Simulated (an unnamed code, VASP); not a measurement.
# CaO in VASP and in the unnamed code

```xyz
2
Lattice="0.0000 2.3299 2.3299 2.3299 0.0000 2.3299 2.3299 2.3299 0.0000" Properties=species:S:1:pos:R:3 pbc="T T T"
Ca    0.0000    0.0000    0.0000
O     2.3299    2.3299    2.3299
```

Alike in both runs: task single point; functional LDA; k mesh 8 × 8 × 8; occupations gaussian, width 0.02 eV; no spin polarisation.

|  | VASP | unnamed code |
| --- | --- | --- |
| version | VASP 6.6.1 | unnamed code |
| potentials or method | VASP PAW LDA potentials, release 64 (Ca_sv, O), cutoff 600 eV | scalar-relativistic, plane waves, PAW |
| valence electrons in the cell | 16 | 16 |

|  | VASP | unnamed code | unnamed code less VASP |
| --- | --- | --- | --- |
| gap on the k mesh at the Fermi level (eV) | 3.39 | 3.42 | +0.031 |
| least direct gap on the mesh (eV) | 3.74 | 3.77 | +0.031 |
| pressure (GPa) | 5.2 | 4.2 | -1.02 |

LDA's correlation is that of Perdew and Zunger in VASP and of Perdew and Wang (1992) in the unnamed code.

Time and hardware:

- unnamed code: 0.37 s of wall time on 4 threads of an Arm Neoverse V1, started by `dft run input.yaml --threads 4 --pin off --max-ram 10240MiB --backend cpu --events-out ev --progress --plain --runs-dir out`.

Each time is that of a single run on a shared host, so it is rough. A run may also have computed things that aren't shown. The unnamed code was a development build.
